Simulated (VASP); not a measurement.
Runs of VASP 6.6.1 on GaSb. The structure is that of space group F-43m (No. 216), or close to it. The cells are those of the table. 

```tsv
task	level	cell	gap on the mesh (eV)	pressure (GPa)	relaxed volume (Å³/atom)
relaxation of cell and atoms	r2SCAN+rVV10	relaxed from a = 4.326 Å, angles 60.0°, 2 atoms	0.49	0.1	28.48
single point	r2SCAN	a = 4.336 Å, angles 60.0°, 2 atoms	0.40	0.1	-
single point	r2SCAN+rVV10	a = 4.316 Å, angles 60.0°, 2 atoms	0.50	(a)	-
relaxation of cell and atoms	r2SCAN	relaxed from a = 4.326 Å, angles 60.0°, 2 atoms	(b)	0.0	28.84
```

Alike in all rows: potentials or basis VASP PAW PBE potentials, release 64 (Ga_d, Sb); no spin polarisation; k mesh 6 × 6 × 6; cutoff (eV) 550; smearing gaussian 0.01 eV.

Question: Estimate the missing entries.

Answer: (a) 0.2; (b) 0.39.

Caveats: semilocal functionals underestimate gaps, and a narrow one can read as zero; the PAW data sets were made with another functional, which shifts forces and pressure a little; spin-orbit coupling is left out, which moves the levels of the heavy elements.

A k mesh can miss the band edges, and the runs leave out spin-orbit coupling on Ga, Sb.

Timing: 4 timed runs behind this (inputs of 2 atoms) took 73 s to 4.2 min of wall time each, on one MPI rank of Intel Xeon 8481C. Among them: r2SCAN single point, 73 s; r2SCAN cell relaxation, 3.3 min. Launch command: `mpirun -np 1 vasp_std > vasp.out`. The times give a sense of scale, and aren't a controlled comparison. The hosts were shared with other jobs, which can slow a run.
